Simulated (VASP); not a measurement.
# Au (R-3m) in VASP: single point with PBEsol

Aim: the single point of Au with PBEsol.

All numbers are computed with VASP 6.6.1; they aren't measurements. Logs are shortened: lines on timing, memory, paths and dates and some standing lists are left out, and cuts for length are marked.

## (1) The cell of the first run

The structure is trigonal, space group R-3m (No. 166). The conventional cell has a = 5.906 Å, b = 5.906 Å, c = 1.808 Å, α = 90.00°, β = 90.00°, γ = 120.00°. Au (site symmetry -3m) has 2 Au at 1.81 Å within 2.4 Å.

## (2) Single point, PBEsol

Contents of INCAR:

```
SYSTEM = Au
ALGO = Normal
EDIFF = 1E-6
ENCUT = 540
GGA = PS
GGA_COMPAT = .FALSE.
ISIF = 2
ISMEAR = 0
LASPH = .TRUE.
LCHARG = .FALSE.
LREAL = .FALSE.
LWAVE = .FALSE.
NBANDS = 16
NELM = 120
PREC = Accurate
SIGMA = 0.15
```

Contents of KPOINTS:

```
k-points
0
G
  22 22 22
  0 0 0
```

Contents of POSCAR:

```
Au
1.0
   -2.4360327815      1.7400234154      1.7400234154
    1.7400234154     -2.4360327815      1.7400234154
    1.7400234154      1.7400234154     -2.4360327815
Au
1
Direct
    0.0000000000      0.0000000000      0.0000000000
```

Potentials or basis: VASP PAW PBE potentials, release 64 (Au_sv_GW).

Run with:

```console
$ cat potpaw_PBE.64/Au_sv_GW/POTCAR > POTCAR
$ mpirun -np 1 vasp_std > vasp.out
```

OUTCAR:

```text
SYSTEM = Au
   EDIFF = 1E-6
   ENCUT = 540
   GGA = PS
   ISIF = 2
   ISMEAR = 0
   LASPH = .TRUE.
   LREAL = .FALSE.
   NELM = 120
   PREC = Accurate

 ion  position               nearest neighbor table
   1  0.000  0.000  0.000-

  LATTYP: Found a trigonal (rhomboedric) cell.
 ALAT       =     3.4626028771
 COS(alpha) =    -0.4545454545

  Lattice vectors:

 A1 = (  -2.4360327815,   1.7400234154,   1.7400234154)
 A2 = (   1.7400234154,  -2.4360327815,   1.7400234154)
 A3 = (   1.7400234154,   1.7400234154,  -2.4360327815)

Analysis of symmetry for initial positions (statically):
=====================================================================
 Subroutine PRICEL returns:
 Original cell was already a primitive cell.

 Routine SETGRP: Setting up the symmetry group for a
 trigonal (rhombohedral) supercell.

 Subroutine GETGRP returns: Found 12 space group operations
 (whereof 12 operations were pure point group operations)
 out of a pool of 12 trial point group operations.

The static configuration has the point symmetry D_3d.

Analysis of symmetry for dynamics (positions and initial velocities):
=====================================================================
 Subroutine PRICEL returns:
 Original cell was already a primitive cell.

 Routine SETGRP: Setting up the symmetry group for a
 trigonal (rhombohedral) supercell.

 Subroutine GETGRP returns: Found 12 space group operations
 (whereof 12 operations were pure point group operations)
 out of a pool of 12 trial point group operations.

The dynamic configuration has the point symmetry D_3d.

 Subroutine INISYM returns: Found 12 space group operations
 (whereof 12 operations are pure point group operations),
 and found     1 'primitive' translations

----------------------------------------------------------------------------------------

                                     Primitive cell

  volume of cell :      18.2070

  direct lattice vectors                    reciprocal lattice vectors
    -2.436032781  1.740023415  1.740023415     0.159640253  0.399100632  0.399100632
     1.740023415 -2.436032781  1.740023415     0.399100632  0.159640253  0.399100632
     1.740023415  1.740023415 -2.436032781     0.399100632  0.399100632  0.159640253

  length of vectors
     3.462602877  3.462602877  3.462602877     0.586555742  0.586555742  0.586555742

  position of ions in fractional coordinates (direct lattice)
     0.000000000  0.000000000  0.000000000

  ion indices of the primitive-cell ions
   primitive index   ion index
                 1           1

----------------------------------------------------------------------------------------

 KPOINTS: k-points

Automatic generation of k-mesh.
 Grid dimensions read from file:
 generate k-points for:   22   22   22

 Generating k-lattice:

  Cartesian coordinates                     Fractional coordinates (reciprocal lattice)
     0.007256375  0.018140938  0.018140938     0.045454545  0.000000000  0.000000000
     0.018140938  0.007256375  0.018140938     0.000000000  0.045454545  0.000000000
     0.018140938  0.018140938  0.007256375     0.000000000  0.000000000  0.045454545

  Length of vectors
     0.026661625  0.026661625  0.026661625

  Shift w.r.t. Gamma in fractional coordinates (k-lattice)
     0.000000000  0.000000000  0.000000000

 Subroutine IBZKPT returns following result:
 ===========================================

 Found   1024 irreducible k-points:

 Following reciprocal coordinates:
            Coordinates               Weight
  0.000000  0.000000  0.000000      1.000000
  0.045455  0.000000  0.000000      6.000000
  0.090909  0.000000  0.000000      6.000000
  0.136364  0.000000  0.000000      6.000000
  0.181818  0.000000  0.000000      6.000000
  0.227273  0.000000  0.000000      6.000000
[... 16 lines left out ...]
  0.500000  0.045455  0.000000     12.000000
 -0.454545  0.045455  0.000000     12.000000
 [... further k-points ...]
   k-points           NKPTS =   1024   k-points in BZ     NKDIM =   1024   number of bands    NBANDS=     16
   number of dos      NEDOS =    301   number of ions     NIONS =      1
   total plane-waves  NPLWV =  21952
   dimension x,y,z NGX =    28 NGY =   28 NGZ =   28
   dimension x,y,z NGXF=    56 NGYF=   56 NGZF=   56
   ions per type =               1
   NGX,Y,Z   is equivalent  to a cutoff of  13.44, 13.44, 13.44 a.u.
   NGXF,Y,Z  is equivalent  to a cutoff of  26.89, 26.89, 26.89 a.u.
 SYSTEM =  Au
   PREC   = accura    normal or accurate (medium, high low for compatibility)
   ISTART =      0    job   : 0-new  1-cont  2-samecut
   ICHARG =      2    charge: 1-file 2-atom 10-const
   ISPIN  =      1    spin polarized calculation?
   LNONCOLLINEAR =      F non collinear calculations
   LSORBIT =      F    spin-orbit coupling
   LASPH  =      T    aspherical Exc in radial PAW
   ENCUT  =  540.0 eV  39.69 Ry    6.30 a.u.   6.56  6.56  6.56*2*pi/ulx,y,z
   NELM   =    120;   NELMIN=  2; NELMDL= -5     # of ELM steps
   EDIFF  = 0.1E-05   stopping-criterion for ELM
   LREAL  =      F    real-space projection
   EDIFFG = 0.1E-04   stopping-criterion for IOM
   NSW    =      0    number of steps for IOM
   IBRION =     -1    ionic relax: 0-MD 1-quasi-New 2-CG
   NFREE  =      0    steps in history (QN), initial steepest desc. (CG)
   ISIF   =      2    stress and relaxation
   ISYM   =      2    0-nonsym 1-usesym 2-fastsym
   POTIM  = 0.5000    time-step for ionic-motion
   TEBEG  =    0.0;   TEEND  =   0.0 temperature during run
   PSTRESS=    0.0 pullay stress
   NELECT =      19.0000    total number of electrons
   NUPDOWN=      -1.0000    fix difference up-down
   EMIN   =  10.00;   EMAX   =-10.00  energy-range for DOS
   EFERMI =   0.00;   METHOD = LEGACY
   ISMEAR =     0;   SIGMA  =   0.15  broadening in eV -4-tet -1-fermi 0-gaus
   EFERMI_NEDOS =   21; number of points for ismear=-14 and -15
   IALGO  =     38    algorithm
   IMIX   =      4    mixing-type and parameters
     AMIX     =   0.40;   BMIX     =  1.00
     AMIX_MAG =   1.60;   BMIX_MAG =  1.00
  volume/ion in A,a.u.               =      18.21       122.87
  Fermi-wavevector in a.u.,A,eV,Ry     =   1.660529  3.137944 37.516096  2.757355
  Thomas-Fermi vector in A             =   2.747749
   LORBIT       =      0    0 simple, 1 ext, 2 COOP (PROOUT), +10 PAW based schemes
   GGA     = PS    functional components
   LHFCALC =     F    Hartree Fock is set to
   AEXX    =    0.0000 exact exchange contribution
   IVDW    =     0    specifies the selected vdW correction
   LEPSILON=     F    determine dielectric tensor
   LRPA    =     F    only Hartree local field effects (RPA)
 non-spin polarized calculation
 Gauss-broadening in eV      SIGMA  =   0.15
  energy-cutoff  :      540.00
  volume of cell :       18.21
 maximum number of plane-waves:       537
   NGX = 13   NGY = 13   NGZ = 13

 number of electron      18.9999998 magnetization

 Free energy of the ion-electron system (eV)
  ---------------------------------------------------
  ext. energy  EPLUGINS =         0.00000000
  ---------------------------------------------------
  free energy    TOTEN  =         8.41048335 eV

  energy without entropy =        8.41949487  energy(sigma->0) =        8.41498911

 E-fermi :   8.9509     XC(G=0): -12.5679

 val. band max:        8.9504202478   @ k =  -0.2273   0.1818   0.0000
 cond. band min:       8.9513613102   @ k =  -0.2273   0.1818   0.0909
 fundamental gap:      0.0009410624
 Fermi energy:         8.9508858808

 k-point     1 :       0.0000    0.0000    0.0000
  band No.  band energies     occupation
      1    -100.5692      2.00000
      2     -51.2181      2.00000
      3     -51.2181      2.00000
      4     -48.2549      2.00000
      5      -7.9821      2.00000
      6      -1.0355      2.00000
[... 8 lines left out ...]
     15      25.1072      0.00000
     16      25.6088      0.00000

 k-point     2 :       0.0455    0.0000    0.0000
  band No.  band energies     occupation
      1    -100.5423      2.00000
      2     -51.1936      2.00000
      3     -51.1934      2.00000
      4     -48.4958      2.00000
      5      -7.5455      2.00000
      6      -0.9187      2.00000
[... 8 lines left out ...]
     15      25.2128      0.00000
     16      25.7675      0.00000

 k-point     3 :       0.0909    0.0000    0.0000
  band No.  band energies     occupation
      1    -100.4631      2.00000
      2     -51.1216      2.00000
      3     -51.1212      2.00000
      4     -49.1790      2.00000
      5      -6.2898      2.00000
      6      -0.5630      2.00000
[... 8 lines left out ...]
     15      25.5587      0.00000
     16      26.3629      0.00000

 k-point     4 :       0.1364    0.0000    0.0000
  band No.  band energies     occupation
      1    -100.3357      2.00000
      2     -51.0072      2.00000
      3     -51.0062      2.00000
      4     -50.1980      2.00000
      5      -4.3690      2.00000
      6       0.0561      2.00000
[... 8 lines left out ...]
     15      26.1938      0.00000
     16      27.5474      0.00000
[... 324 lines left out ...]
 k-point    22 :       0.4545    0.0455    0.0000
  band No.  band energies     occupation
      1     -99.0599      2.00000
      2     -57.4226      2.00000
      3     -49.9133      2.00000
      4     -49.9084      2.00000
      5      -4.8882      2.00000
      6      -4.7222      2.00000
[... 8 lines left out ...]
     15      27.7297      0.00000
     16      30.5213      0.00000

 k-point    23 :       0.5000    0.0455    0.0000
  band No.  band energies     occupation
      1     -99.0944      2.00000
      2     -57.2702      2.00000
      3     -49.9423      2.00000
      4     -49.9373      2.00000
      5      -4.7134      2.00000
      6      -4.5391      2.00000
[... 8 lines left out ...]
     15      27.9430      0.00000
     16      30.3298      0.00000

 k-point    24 :      -0.4545    0.0455    0.0000
  band No.  band energies     occupation
      1     -99.1942      2.00000
      2     -56.8206      2.00000
      3     -50.0257      2.00000
      4     -50.0207      2.00000
      5      -4.1765      2.00000
      6      -3.9933      2.00000
[... 8 lines left out ...]
     15      28.4722      0.00000
     16      29.4442      0.00000

 [... further k-points ...]

------------------------ aborting loop because EDIFF is reached ----------------------------------------

  FORCE on cell =-STRESS in cart. coord.  units (eV):
  Direction    XX          YY          ZZ          XY          YZ          ZX
  --------------------------------------------------------------------------------------
  -------------------------------------------------------------------------------------
  Total       31.4841419     31.4841419     31.4841419     30.9544112     30.9544112     30.9544112
  in kB     2770.5336673   2770.5336673   2770.5336673   2723.9185578   2723.9185578   2723.9185578
  external PRESSURE =    2770.5336673 kB  Pullay stress =       0.0000000 kB

 VOLUME and BASIS-vectors are now :
 -----------------------------------------------------------------------------
  energy-cutoff  :      540.00
  volume of cell :       18.21
      direct lattice vectors                 reciprocal lattice vectors
    -2.436032781  1.740023415  1.740023415     0.159640253  0.399100632  0.399100632
     1.740023415 -2.436032781  1.740023415     0.399100632  0.159640253  0.399100632
     1.740023415  1.740023415 -2.436032781     0.399100632  0.399100632  0.159640253

 POSITION                                       TOTAL-FORCE (eV/Angst)
 -----------------------------------------------------------------------------------
      0.00000      0.00000      0.00000         0.000000      0.000000      0.000000
 -----------------------------------------------------------------------------------
    total drift:                               -0.000000     -0.000000      0.000000

  FREE ENERGIE OF THE ION-ELECTRON SYSTEM (eV)
  ---------------------------------------------------
  free  energy   TOTEN  =         8.4104833519 eV

  energy  without entropy=        8.4194948719  energy(sigma->0) =        8.41498911
```

Run time: 3.6 min. Hardware: 1 thread of Intel Xeon 6975P-C (Granite Rapids), shared host; peak memory 0.43 GiB.

Results:

| Item | Value |
| --- | --- |
| Free energy | 8.4105 eV |
| Pressure | 277.1 GPa |
| Band gap on the k mesh | zero (an odd number of electrons rules out a gap without spin polarisation) |

Stress tensor (GPa, compression positive):
```
277.05 272.39 272.39
272.39 277.05 272.39
272.39 272.39 277.05
```

Levels at points of the mesh, in eV from the Fermi level:
| k point | band 8 | band 9 | band 10 | band 11 | band 12 | band 13 |
| --- | --- | --- | --- | --- | --- | --- |
| (0.00, 0.00, 0.00) | -7.97 | 0.78 | 0.78 | 8.63 | 8.63 | 9.51 |
| (0.50, 0.00, 0.00) | -3.97 | -1.30 | 4.55 | 12.35 | 13.70 | 14.15 |
| (0.50, 0.50, 0.00) | -4.51 | -3.13 | 0.79 | 0.82 | 4.58 | 11.31 |
| (0.50, 0.50, 0.50) | -3.99 | -0.04 | 8.75 | 9.33 | 9.33 | 14.43 |

Caveat: atoms lie so close that the PAW spheres overlap strongly, which falsifies energies and pressures; the cell stands under pressure; the PAW data sets were made with another functional, which shifts forces and pressure a little; spin-orbit coupling is left out, which moves the levels of the heavy elements.
